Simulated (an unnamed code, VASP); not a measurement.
Be2Cd2O in VASP and in the unnamed code

```
CELL_PARAMETERS angstrom
-1.52828 1.52828 8.56039
1.52828 -1.52828 8.56039
1.52828 1.52828 -8.56039
ATOMIC_POSITIONS crystal
Be 0.08268 0.08268 0.00000
Be 0.91732 0.91732 0.00000
Cd 0.67816 0.67816 0.00000
Cd 0.32184 0.32184 0.00000
O 0.00000 0.00000 0.00000
```

Change from the starting cell: species swapped into the K2NiO2 type (I4/mmm, No. 139).

Alike in both runs: functional PBE; k mesh 18 × 18 × 18; occupations gaussian, width 0.1 eV; no spin polarisation.

The unnamed code relaxed the structure, and its values are those at the end. VASP's run is a single point on that final structure, the one shown.

|  | VASP | unnamed code |
| --- | --- | --- |
| version | VASP 6.6.1 | unnamed code |
| potentials or method | VASP PAW PBE potentials, release 64 (Be, Cd, O) | scalar-relativistic, plane waves, PAW |
| plane-wave cutoff (eV) | 520 | 420 |
| valence electrons in the cell | 34 | 50 |

```csv
,VASP,unnamed code,unnamed code less VASP
gap on the k mesh at the Fermi level (eV),none,none,-
pressure (GPa),0.0,0.0,-0.01
rms of the force components (eV/Å),0.020,0.002,-0.0185
```

A gap of «none» marks a metal or a gap that the smearing closes. With one functional, cell and mesh, what is left measures potentials, basis and numerics. VASP's potentials hold 34 valence electrons a cell and the unnamed code's 50, so a difference there can come from the potentials and not from the codes.

Time and hardware:

- unnamed code: 94 s of wall time on 1 thread of an AMD EPYC 7R43 (Zen 3), started by `dft run input.yaml --threads 1 --pin off --max-ram 2560MiB --backend cpu --events-out ev --progress --plain --runs-dir out`.

Each time is that of a single run on a shared host, so it is rough. The unnamed code's time covers its whole relaxation, of 2 steps. The unnamed code was a development build. These times show the scale of the cost.
